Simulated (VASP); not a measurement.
# Cu (Fm-3m) in VASP: a series of runs

The runs below take Cu through single point, relaxation of cell and atoms, with PBE.

Program: VASP 6.6.1. These are calculated values, not measurements. Logs are shortened: lines on timing, memory, paths and dates and some standing lists are left out, and cuts for length are marked.

**1. The cell of the first run**

The structure is cubic, space group Fm-3m (No. 225). Conventional cell: a = 3.570 Å, b = 3.570 Å, c = 3.570 Å, α = 90.00°, β = 90.00°, γ = 90.00°. Cu (site symmetry m-3m) has 12 Cu at 2.52 Å within 3.3 Å.

**2. Single point, PBE**

Contents of INCAR:

```
PREC = Accurate
ENCUT = 600
EDIFF = 1E-6
ISMEAR = 0
SIGMA = 0.1
LREAL = F
LASPH = T
NELM = 120
ALGO = Normal
ISIF = 2
LWAVE = F
LCHARG = T
GGA = PE
LELF = T
LVHAR = T
NBANDS = 12
GGA_COMPAT = F
```

Contents of KPOINTS:

```
Automatic mesh
0
Gamma
  8 8 8
```

Contents of POSCAR:

```
Cu
1.0
    0.0000000000      1.7850000000      1.7850000000
    1.7850000000      0.0000000000      1.7850000000
    1.7850000000      1.7850000000      0.0000000000
Cu
1
Direct
    0.0000000000      0.0000000000      0.0000000000
```

Potentials or basis: VASP PAW PBE potentials, release 64 (Cu).

The run is started by

```sh
> cat potpaw_PBE.64/Cu/POTCAR > POTCAR
> mpirun -np 1 vasp_std > vasp.out
```

OUTCAR:

```text
PREC = Accurate
   ENCUT = 600
   EDIFF = 1E-6
   ISMEAR = 0
   LREAL = F
   LASPH = T
   NELM = 120
   ISIF = 2
   GGA = PE

 ion  position               nearest neighbor table
   1  0.000  0.000  0.000-

  LATTYP: Found a face centered cubic cell.
 ALAT       =     3.5700000000

  Lattice vectors:

 A1 = (   0.0000000000,   1.7850000000,   1.7850000000)
 A2 = (   1.7850000000,   0.0000000000,   1.7850000000)
 A3 = (   1.7850000000,   1.7850000000,   0.0000000000)

Analysis of symmetry for initial positions (statically):
=====================================================================
 Subroutine PRICEL returns:
 Original cell was already a primitive cell.

 Routine SETGRP: Setting up the symmetry group for a
 face centered cubic supercell.

 Subroutine GETGRP returns: Found 48 space group operations
 (whereof 48 operations were pure point group operations)
 out of a pool of 48 trial point group operations.

The static configuration has the point symmetry O_h .

Analysis of symmetry for dynamics (positions and initial velocities):
=====================================================================
 Subroutine PRICEL returns:
 Original cell was already a primitive cell.

 Routine SETGRP: Setting up the symmetry group for a
 face centered cubic supercell.

 Subroutine GETGRP returns: Found 48 space group operations
 (whereof 48 operations were pure point group operations)
 out of a pool of 48 trial point group operations.

The dynamic configuration has the point symmetry O_h .

 Subroutine INISYM returns: Found 48 space group operations
 (whereof 48 operations are pure point group operations),
 and found     1 'primitive' translations

----------------------------------------------------------------------------------------

                                     Primitive cell

  volume of cell :      11.3748

  direct lattice vectors                    reciprocal lattice vectors
     0.000000000  1.785000000  1.785000000    -0.280112045  0.280112045  0.280112045
     1.785000000  0.000000000  1.785000000     0.280112045 -0.280112045  0.280112045
     1.785000000  1.785000000  0.000000000     0.280112045  0.280112045 -0.280112045

  length of vectors
     2.524371209  2.524371209  2.524371209     0.485168293  0.485168293  0.485168293

  position of ions in fractional coordinates (direct lattice)
     0.000000000  0.000000000  0.000000000

  ion indices of the primitive-cell ions
   primitive index   ion index
                 1           1

----------------------------------------------------------------------------------------

 KPOINTS: Automatic mesh

Automatic generation of k-mesh.
 Grid dimensions read from file:
 generate k-points for:    8    8    8

 Generating k-lattice:

  Cartesian coordinates                     Fractional coordinates (reciprocal lattice)
    -0.035014006  0.035014006  0.035014006     0.125000000  0.000000000  0.000000000
     0.035014006 -0.035014006  0.035014006     0.000000000  0.125000000  0.000000000
     0.035014006  0.035014006 -0.035014006     0.000000000  0.000000000  0.125000000

  Length of vectors
     0.060646037  0.060646037  0.060646037

  Shift w.r.t. Gamma in fractional coordinates (k-lattice)
     0.000000000  0.000000000  0.000000000

 Subroutine IBZKPT returns following result:
 ===========================================

 Found     29 irreducible k-points:

 Following reciprocal coordinates:
            Coordinates               Weight
  0.000000  0.000000  0.000000      1.000000
  0.125000  0.000000  0.000000      8.000000
  0.250000  0.000000  0.000000      8.000000
  0.375000  0.000000  0.000000      8.000000
  0.500000  0.000000  0.000000      4.000000
  0.125000  0.125000  0.000000      6.000000
[... 16 lines left out ...]
  0.500000  0.250000  0.125000     48.000000
 -0.375000  0.250000  0.125000     24.000000
 [... further k-points ...]
   k-points           NKPTS =     29   k-points in BZ     NKDIM =     29   number of bands    NBANDS=     12
   number of dos      NEDOS =    301   number of ions     NIONS =      1
   total plane-waves  NPLWV =   8000
   dimension x,y,z NGX =    20 NGY =   20 NGZ =   20
   dimension x,y,z NGXF=    40 NGYF=   40 NGZF=   40
   ions per type =               1
   NGX,Y,Z   is equivalent  to a cutoff of  13.17, 13.17, 13.17 a.u.
   NGXF,Y,Z  is equivalent  to a cutoff of  26.34, 26.34, 26.34 a.u.
 SYSTEM =  unknown system
   PREC   = accura    normal or accurate (medium, high low for compatibility)
   ISTART =      0    job   : 0-new  1-cont  2-samecut
   ICHARG =      2    charge: 1-file 2-atom 10-const
   ISPIN  =      1    spin polarized calculation?
   LNONCOLLINEAR =      F non collinear calculations
   LSORBIT =      F    spin-orbit coupling
   LASPH  =      T    aspherical Exc in radial PAW
   ENCUT  =  600.0 eV  44.10 Ry    6.64 a.u.   5.04  5.04  5.04*2*pi/ulx,y,z
   NELM   =    120;   NELMIN=  2; NELMDL= -5     # of ELM steps
   EDIFF  = 0.1E-05   stopping-criterion for ELM
   LREAL  =      F    real-space projection
   EDIFFG = 0.1E-04   stopping-criterion for IOM
   NSW    =      0    number of steps for IOM
   IBRION =     -1    ionic relax: 0-MD 1-quasi-New 2-CG
   NFREE  =      0    steps in history (QN), initial steepest desc. (CG)
   ISIF   =      2    stress and relaxation
   ISYM   =      2    0-nonsym 1-usesym 2-fastsym
   POTIM  = 0.5000    time-step for ionic-motion
   TEBEG  =    0.0;   TEEND  =   0.0 temperature during run
   PSTRESS=    0.0 pullay stress
   NELECT =      11.0000    total number of electrons
   NUPDOWN=      -1.0000    fix difference up-down
   EMIN   =  10.00;   EMAX   =-10.00  energy-range for DOS
   EFERMI =   0.00;   METHOD = LEGACY
   ISMEAR =     0;   SIGMA  =   0.10  broadening in eV -4-tet -1-fermi 0-gaus
   EFERMI_NEDOS =   21; number of points for ismear=-14 and -15
   IALGO  =     38    algorithm
   IMIX   =      4    mixing-type and parameters
     AMIX     =   0.40;   BMIX     =  1.00
     AMIX_MAG =   1.60;   BMIX_MAG =  1.00
  volume/ion in A,a.u.               =      11.37        76.76
  Fermi-wavevector in a.u.,A,eV,Ry     =   1.618915  3.059307 35.659337  2.620887
  Thomas-Fermi vector in A             =   2.713101
   LORBIT       =      0    0 simple, 1 ext, 2 COOP (PROOUT), +10 PAW based schemes
   GGA     = PE    functional components
   LHFCALC =     F    Hartree Fock is set to
   AEXX    =    0.0000 exact exchange contribution
   IVDW    =     0    specifies the selected vdW correction
   LEPSILON=     F    determine dielectric tensor
   LRPA    =     F    only Hartree local field effects (RPA)
 non-spin polarized calculation
 Gauss-broadening in eV      SIGMA  =   0.10
  energy-cutoff  :      600.00
  volume of cell :       11.37
 maximum number of plane-waves:       392
   NGX =  9   NGY =  9   NGZ =  9

 number of electron      11.0000013 magnetization

 Free energy of the ion-electron system (eV)
  ---------------------------------------------------
  ext. energy  EPLUGINS =         0.00000000
  ---------------------------------------------------
  free energy    TOTEN  =        -3.67930653 eV

  energy without entropy =       -3.67604858  energy(sigma->0) =       -3.67767756

 E-fermi :   8.0088     XC(G=0): -12.9442

 val. band max:        7.9355180892   @ k =   0.5000   0.2500   0.1250
 cond. band min:       8.1765679323   @ k =   0.5000   0.1250   0.0000
 fundamental gap:      0.2410498431
 Fermi energy:         8.0087720729

 k-point     1 :       0.0000    0.0000    0.0000
  band No.  band energies     occupation
      1      -1.5797      2.00000
      2       4.9283      2.00000
      3       4.9283      2.00000
      4       4.9283      2.00000
      5       5.8007      2.00000
      6       5.8007      2.00000
      7      30.9554      0.00000
      8      33.8952      0.00000
      9      33.8952      0.00000
     10      33.8952      0.00000
     11      36.4262      0.00000
     12      36.4262      0.00000

 k-point     2 :       0.1250    0.0000    0.0000
  band No.  band energies     occupation
      1      -1.0012      2.00000
      2       4.8108      2.00000
      3       5.0270      2.00000
      4       5.0270      2.00000
      5       5.7694      2.00000
      6       5.7694      2.00000
      7      27.2866      0.00000
      8      31.6727      0.00000
      9      32.6863      0.00000
     10      32.6863      0.00000
     11      38.2673      0.00000
     12      38.3119      0.00000

 k-point     3 :       0.2500    0.0000    0.0000
  band No.  band energies     occupation
      1       0.5953      2.00000
      2       4.6556      2.00000
      3       5.0927      2.00000
      4       5.0927      2.00000
      5       5.8873      2.00000
      6       5.8873      2.00000
      7      20.8303      0.00000
      8      30.8774      0.00000
      9      31.4661      0.00000
     10      31.4661      0.00000
     11      37.1843      0.00000
     12      37.1843      0.00000
[... 286 lines left out ...]
 k-point    23 :       0.5000    0.2500    0.1250
  band No.  band energies     occupation
      1       3.2554      2.00000
      2       4.3016      2.00000
      3       4.6356      2.00000
      4       5.5058      2.00000
      5       6.1568      2.00000
      6       7.9355      1.69978
      7      16.2929      0.00000
      8      21.8597      0.00000
      9      24.8489      0.00000
     10      32.4732      0.00000
     11      36.0817      0.00000
     12      40.0279      0.00000

 k-point    24 :      -0.3750    0.2500    0.1250
  band No.  band energies     occupation
      1       3.5720      2.00000
      2       4.2904      2.00000
      3       4.8490      2.00000
      4       5.3979      2.00000
      5       6.3439      2.00000
      6      10.2038      0.00000
      7      12.5083      0.00000
      8      22.5445      0.00000
      9      23.0625      0.00000
     10      32.1598      0.00000
     11      35.9732      0.00000
     12      43.5121      0.00000

 [... further k-points ...]

------------------------ aborting loop because EDIFF is reached ----------------------------------------

  FORCE on cell =-STRESS in cart. coord.  units (eV):
  Direction    XX          YY          ZZ          XY          YZ          ZX
  --------------------------------------------------------------------------------------
  -------------------------------------------------------------------------------------
  Total        0.6733368      0.6733368      0.6733368     -0.0000000     -0.0000000      0.0000000
  in kB       94.8414643     94.8414643     94.8414643     -0.0000000     -0.0000000      0.0000000
  external PRESSURE =      94.8414643 kB  Pullay stress =       0.0000000 kB

 VOLUME and BASIS-vectors are now :
 -----------------------------------------------------------------------------
  energy-cutoff  :      600.00
  volume of cell :       11.37
      direct lattice vectors                 reciprocal lattice vectors
     0.000000000  1.785000000  1.785000000    -0.280112045  0.280112045  0.280112045
     1.785000000  0.000000000  1.785000000     0.280112045 -0.280112045  0.280112045
     1.785000000  1.785000000  0.000000000     0.280112045  0.280112045 -0.280112045

 POSITION                                       TOTAL-FORCE (eV/Angst)
 -----------------------------------------------------------------------------------
      0.00000      0.00000      0.00000        -0.000000     -0.000000      0.000000
 -----------------------------------------------------------------------------------
    total drift:                                0.000000      0.000000      0.000000

  FREE ENERGIE OF THE ION-ELECTRON SYSTEM (eV)
  ---------------------------------------------------
  free  energy   TOTEN  =        -3.6793065277 eV

  energy  without entropy=       -3.6760485829  energy(sigma->0) =       -3.67767756
```

It took 9.2 s on 1 thread of Intel Xeon 8259CL, shared host; peak memory 0.12 GiB.

What came out:

* Free energy: -3.6793 eV
* Pressure: 9.5 GPa
* Band gap on the k mesh: zero (an odd number of electrons rules out a gap without spin polarisation)

Caveat: the k points lie up to 0.38 Å⁻¹ apart, too coarse for converged energies and pressures of a metal.

**3. Single point, PBE**

This run uses another cell than the first one, of 11.93 Å³/atom.

Contents of INCAR:

```
SYSTEM = Cu
  ALGO = Normal
  EDIFF = 1E-6
  ENCUT = 600
  GGA = PE
  GGA_COMPAT = .False.
  ISIF = 2
  ISMEAR = 0
  LASPH = .True.
  LCHARG = .False.
  LREAL = .False.
  LWAVE = .False.
  NBANDS = 12
  NELM = 120
  PREC = Accurate
  SIGMA = 0.1
```

Contents of KPOINTS:

```
k-points
0
Gamma
  10 10 10
  0 0 0
```

Contents of POSCAR:

```
Cu
1.0
    0.0000000000      1.8135739171      1.8135739171
    1.8135739171      0.0000000000      1.8135739171
    1.8135739171      1.8135739171      0.0000000000
Cu
1
Direct
    0.0000000000      0.0000000000      0.0000000000
```

Potentials or basis: VASP PAW PBE potentials, release 64 (Cu).

The run is started by

```sh
> cat potpaw_PBE.64/Cu/POTCAR > POTCAR
> mpirun -np 1 vasp_std > vasp.out
```

OUTCAR:

```text
SYSTEM = Cu
   EDIFF = 1E-6
   ENCUT = 600
   GGA = PE
   ISIF = 2
   ISMEAR = 0
   LASPH = .True.
   LREAL = .False.
   NELM = 120
   PREC = Accurate

 ion  position               nearest neighbor table
   1  0.000  0.000  0.000-

  LATTYP: Found a face centered cubic cell.
 ALAT       =     3.6271478342

  Lattice vectors:

 A1 = (   0.0000000000,   1.8135739171,   1.8135739171)
 A2 = (   1.8135739171,   0.0000000000,   1.8135739171)
[... 538 lines left out ...]
     11      30.0022      0.00000
     12      44.8572      0.00000

 [... further k-points ...]

------------------------ aborting loop because EDIFF is reached ----------------------------------------

  FORCE on cell =-STRESS in cart. coord.  units (eV):
  Direction    XX          YY          ZZ          XY          YZ          ZX
  --------------------------------------------------------------------------------------
  -------------------------------------------------------------------------------------
  Total        0.0862450      0.0862450      0.0862450     -0.0000000     -0.0000000      0.0000000
  in kB       11.5826711     11.5826711     11.5826711     -0.0000000     -0.0000000      0.0000000
  external PRESSURE =      11.5826711 kB  Pullay stress =       0.0000000 kB

 VOLUME and BASIS-vectors are now :
 -----------------------------------------------------------------------------
  energy-cutoff  :      600.00
  volume of cell :       11.93
      direct lattice vectors                 reciprocal lattice vectors
     0.000000000  1.813573917  1.813573917    -0.275698716  0.275698716  0.275698716
     1.813573917  0.000000000  1.813573917     0.275698716 -0.275698716  0.275698716
     1.813573917  1.813573917  0.000000000     0.275698716  0.275698716 -0.275698716

 POSITION                                       TOTAL-FORCE (eV/Angst)
 -----------------------------------------------------------------------------------
      0.00000      0.00000      0.00000        -0.000000      0.000000      0.000000
 -----------------------------------------------------------------------------------
    total drift:                                0.000000      0.000000      0.000000

  FREE ENERGIE OF THE ION-ELECTRON SYSTEM (eV)
  ---------------------------------------------------
  free  energy   TOTEN  =        -3.7146413778 eV

  energy  without entropy=       -3.7118875281  energy(sigma->0) =       -3.71326445
```

OSZICAR:

```text
N       E                     dE             d eps       ncg     rms          rms(c)
DAV:   1     0.435377749827E+02    0.43538E+02   -0.59853E+03  1276   0.174E+03
DAV:   2    -0.317198830703E+01   -0.46710E+02   -0.43150E+02  1168   0.211E+02
DAV:   3    -0.460805734937E+01   -0.14361E+01   -0.14154E+01  1324   0.415E+01
DAV:   4    -0.461699035809E+01   -0.89330E-02   -0.89314E-02  1332   0.291E+00
DAV:   5    -0.461708175139E+01   -0.91393E-04   -0.91391E-04  1320   0.305E-01    0.765E+00
DAV:   6    -0.410087996793E+01    0.51620E+00   -0.14466E+01  1336   0.730E+01    0.397E+00
DAV:   7    -0.372724877438E+01    0.37363E+00   -0.23288E+00  1348   0.292E+01    0.598E-01
DAV:   8    -0.371591790653E+01    0.11331E-01   -0.44645E-03  1284   0.848E-01    0.271E-01
DAV:   9    -0.371464242348E+01    0.12755E-02   -0.80056E-03  1412   0.156E+00    0.326E-02
DAV:  10    -0.371464191995E+01    0.50352E-06   -0.64983E-05  1676   0.141E-01    0.469E-03
DAV:  11    -0.371464137780E+01    0.54216E-06   -0.74043E-07   868   0.107E-02
   1 F= -.37146414E+01 E0= -.37132645E+01  d E =-.275385E-02
```

Run time: 11 s. Hardware: 1 thread of Intel Xeon 8259CL, shared host; peak memory 0.13 GiB.

What came out:

| Item | Value |
| --- | --- |
| Free energy | -3.7146 eV |
| Pressure | 1.2 GPa |
| Band gap on the k mesh | zero (an odd number of electrons rules out a gap without spin polarisation) |

Levels at points of the mesh, in eV from the Fermi level:
```csv
k point,band 4,band 5,band 6,band 7,band 8,band 9
"(0.00, 0.00, 0.00)",-2.89,-2.08,-2.08,22.62,25.19,25.19
"(0.50, 0.00, 0.00)",-1.52,-1.52,-0.86,3.81,21.12,22.02
"(0.50, 0.50, 0.00)",-1.38,-1.38,1.61,7.15,13.11,13.11
```

(Continued in part 2 of 3.)

The gap in the log of VASP goes by the Fermi energy; the results here count the filled bands.